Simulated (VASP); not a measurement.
Set up this calculation in VASP 6.6.1, as the native input.

| Property | Result |
| --- | --- |
| Task | electric field gradients |
| Functional | PBEsol |
| Potentials or basis | VASP PAW PBE potentials, release 64 (Zn) |
| Cutoff | 400 eV |
| k mesh | 16 × 16 × 8 |
| Occupations | fermi-dirac, width 0.03 eV |
| Spin | no spin polarisation |
| Dipole correction | no |
| Further INCAR settings | ALGO = Normal; EDIFF = 1e-08; NBANDS = 19 |

The structure of Zn lies in POSCAR:

```
Zn
1.0
    2.6914460337      0.0000000000      0.0000000000
   -1.3457230169      2.3308606381      0.0000000000
    0.0000000000      0.0000000000      4.9467000000
Zn
2
Direct
    0.3333333333      0.6666666667      0.2500000000
    0.6666666667      0.3333333333      0.7500000000
```

This cell differs from its parent crystal: equal xx and yy strain of +1 %.

These files were run (other wordings do the same):

INCAR

```
SYSTEM = Zn
PREC = Accurate
ENCUT = 400
EDIFF = 1E-8
ISMEAR = -1
SIGMA = 0.03
LREAL = .FALSE.
LASPH = .TRUE.
NELM = 120
ALGO = Normal
ISIF = 2
LWAVE = .FALSE.
LCHARG = .FALSE.
GGA = PS
LEFG = .TRUE.
NBANDS = 19
GGA_COMPAT = .FALSE.
```

KPOINTS

```
regular mesh
0
G
  16 16 8
  0 0 0
```

Potentials or basis: VASP PAW PBE potentials, release 64 (Zn).

Run with:

```console
$ cat potpaw_PBE.64/Zn/POTCAR > POTCAR
$ mpirun -np 1 vasp_std > vasp.out
```

Results of the run:

```json
{
 "Pressure": "-7.1 GPa",
 "Band gap on the k mesh": "zero (bands 12 and 13 overlap by 4.25 eV)",
 "Largest electric field gradient by atom": "Zn +32.1 V/Å²"
}
```

Caveat: the cell differs from its parent crystal (equal xx and yy strain of +1 %); the cell stands under tension; without QUAD_EFG the Cq values of the log hold for a quadrupole moment of 1 mb, not for the nuclei; the PAW data sets were made with another functional, which shifts forces and pressure a little.

Wall time 62 s on 1 thread of Intel Xeon 8481C, on a shared host, peak memory 0.16 GiB.
